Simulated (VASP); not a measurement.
Wanted: the native input for a VASP 6.6.1 run.

```yaml
Task: single point
Functional: PBE
Dispersion: D3(BJ)
Potentials_or_basis: VASP PAW PBE potentials, release 64 (Al)
Cutoff: 500 eV
k_mesh: 18 × 18 × 4
Occupations: gaussian, width 0.15 eV
Spin: no spin polarisation
Dipole_correction: no
Further_INCAR_settings: ALGO = Normal; EDIFF = 1e-06; NBANDS = 14; ISYM = 0
```

The structure of Al lies in POSCAR:

```
Al
1.0
    2.8144222649      0.0000000000      0.0000000000
   -1.4072111325      2.4373611784      0.0000000000
    0.0000000000      0.0000000000      9.2410470711
Al
4
Direct
   -0.0431349629      0.0000000000      0.0000000000
    0.3333333333      0.6666666667      0.2500000000
    0.0431349629      0.0000000000      0.5000000000
    0.6666666667      0.3333333333      0.7500000000
```

One way to write it, as run:

INCAR

```
ALGO = Normal
EDIFF = 1E-6
ENCUT = 500
GGA = PE
GGA_COMPAT = F
ISIF = 2
ISMEAR = 0
ISYM = 0
IVDW = 12
LASPH = T
LCHARG = F
LREAL = F
LWAVE = F
NBANDS = 14
NELM = 120
PREC = Accurate
SIGMA = 0.15
```

KPOINTS

```
k-points
0
Gamma
  18 18 4
```

Potentials or basis: VASP PAW PBE potentials, release 64 (Al).

Launch:

```console
$ cat potpaw_PBE.64/Al/POTCAR > POTCAR
$ mpirun -np 1 vasp_std > vasp.out
```

It gave:

| Quantity | Value |
| --- | --- |
| Pressure | 0.1 GPa |
| Largest force | 0.099 eV/Å |
| Band gap on the k mesh | zero (bands 6 and 7 overlap by 5.51 eV) |
| Dispersion energy per atom | -0.351 eV |

It took 7.5 min on 1 thread of Oxide Virtual Turin-like Processor (shared host), peak memory 0.47 GiB.
